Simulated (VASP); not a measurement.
The system is Cd2TeO.

```
O Cd Te
1.0
     3.98155    0.00000    0.00000
     0.00000    3.98155    0.00000
     0.00000    0.00000    5.39910
O Cd Te
1 2 1
Direct
  0.00000 0.00000 0.00000
  0.00000 0.00000 0.50000
  0.50000 0.50000 0.00000
  0.50000 0.50000 0.50000
```

Base run:

```yaml
Program: VASP 6.6.1
Functional: PBE
Potentials_or_basis: VASP PAW PBE potentials, release 64 (O, Cd, Te)
Cutoff: 600 eV
k_mesh: 6 × 6 × 4
Occupations: fermi-dirac, width 0.02 eV
Spin: no spin polarisation
```

Its results: band gap on the k mesh zero (bands 18 and 19 overlap by 1.46 eV); pressure 2.4 GPa.

Problem. The run is repeated on the same cell with these changes: functional from PBE to r2SCAN; cutoff from 600 eV to 660 eV. What comes out?

Solution. Band gap on the k mesh zero (bands 18 and 19 overlap by 1.14 eV); pressure 0.3 GPa.

Caveats: spin-orbit coupling is left out, which moves the levels of the heavy elements; the PAW data sets were made with another functional, which shifts forces and pressure a little (at least some runs).

Wall-clock times with 4 atoms in the input: PBE single point, 36 s; r2SCAN single point, 3.3 min. They ran on one MPI rank of Intel Xeon (Emerald Rapids). Launch command: `mpirun -np 1 vasp_std > vasp.out`. Each time covers all that its run computed. The hosts were shared with other jobs, which can slow a run.
